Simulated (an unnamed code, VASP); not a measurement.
**LiH in VASP and in the unnamed code**

```
CELL_PARAMETERS angstrom
0.00000 2.14512 2.14512
2.14512 0.00000 2.14512
2.14512 2.14512 0.00000
ATOMIC_POSITIONS crystal
Li 0.00000 0.00000 0.00000
H 0.25000 0.25000 0.25000
```

Alike in both runs: task single point; functional PBEsol; k mesh 5 × 5 × 5; no spin polarisation.

|  | VASP | unnamed code |
| --- | --- | --- |
| version | VASP 6.6.1 | unnamed code |
| potentials or method | VASP PAW PBE potentials, release 64 (Li_sv, H) | plane waves |
| plane-wave cutoff (eV) | 750 | 420 |
| occupations | gaussian, width 0.01 eV | fixed |
| valence electrons in the cell | 4 | 4 |

The unnamed code gave:

| Quantity | Value |
| --- | --- |
| gap on the k mesh at the Fermi level (eV) | 4.66 |
| pressure (GPa) | -0.6 |

Task: Which values does VASP return?

Result: gap on the k mesh at the Fermi level (eV): 4.65; pressure (GPa): -0.7.

VASP's potentials were made for PBE, not for PBEsol.

The k mesh is coarse, so the values compare programs but aren't converged.

Time and hardware:

- unnamed code: 0.41 s of wall time on 4 threads of an Arm Neoverse N1, started by `dft run input.yaml --threads 4 --pin off --max-ram 3686MiB --backend cpu --events-out ev --progress --plain --runs-dir out`.

Each run was timed once on a host shared with other jobs, which can slow it. A run may also have computed things that aren't shown. The unnamed code was a development build. These times show the scale of the cost.
